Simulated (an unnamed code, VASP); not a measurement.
SnGe2 in VASP and in the unnamed code

```
Sn Ge
1.0
     3.97546    0.00000    0.00000
    -1.98773    3.44285    0.00000
     0.00000    0.00000    9.73784
Sn Ge
2 4
Direct
  0.66667 0.33333 0.20833
  0.33333 0.66667 0.79167
  0.33333 0.66667 0.54167
  0.00000 0.00000 0.87500
  0.66667 0.33333 0.45833
  0.00000 0.00000 0.12500
```

Alike in both runs: task single point; functional PBE; k mesh 6 × 6 × 2; occupations gaussian, width 0.1 eV; no spin polarisation.

|  | VASP | unnamed code |
| --- | --- | --- |
| version | VASP 6.6.1 | unnamed code |
| potentials or method | VASP PAW PBE potentials, release 64 (Sn_d, Ge_d) | scalar-relativistic, plane waves, PAW |
| plane-wave cutoff (eV) | 520 | 420 |
| valence electrons in the cell | 84 | 84 |

|  | VASP | unnamed code | unnamed code less VASP |
| --- | --- | --- | --- |
| gap on the k mesh at the Fermi level (eV) | none | none | - |
| pressure (GPa) | 20.5 | 20.6 | +0.08 |
| traceless stress, the component that is largest in VASP (GPa) | -0.58 | -0.58 | -0.005 |
| rms of the force components (eV/Å) | 0.757 | 0.758 | +0.0015 |

Atom by atom the forces differ by 0.002 eV/Å (rms over components). A gap of «none» marks a metal or a gap that the smearing closes. With one functional, cell and mesh, what is left measures potentials, basis and numerics.

How long it took:

|  | VASP | unnamed code |
| --- | --- | --- |
| wall time | not given | 3.8 s |
| run on | 1 core | 1 thread |
| processor | AMD EPYC 9R45 (Zen 5) | Intel Xeon Platinum 8488C (Sapphire Rapids) |
| launch command | `mpirun -np 1 vasp_std > vasp.out` | `dft run input.yaml --threads 1 --pin off --max-ram 2560MiB --backend cpu --events-out ev --progress --plain --runs-dir out` |

Each time is that of a single run on a host shared with other jobs, which can slow it. A run may also have computed things that aren't shown. The unnamed code was a development build.
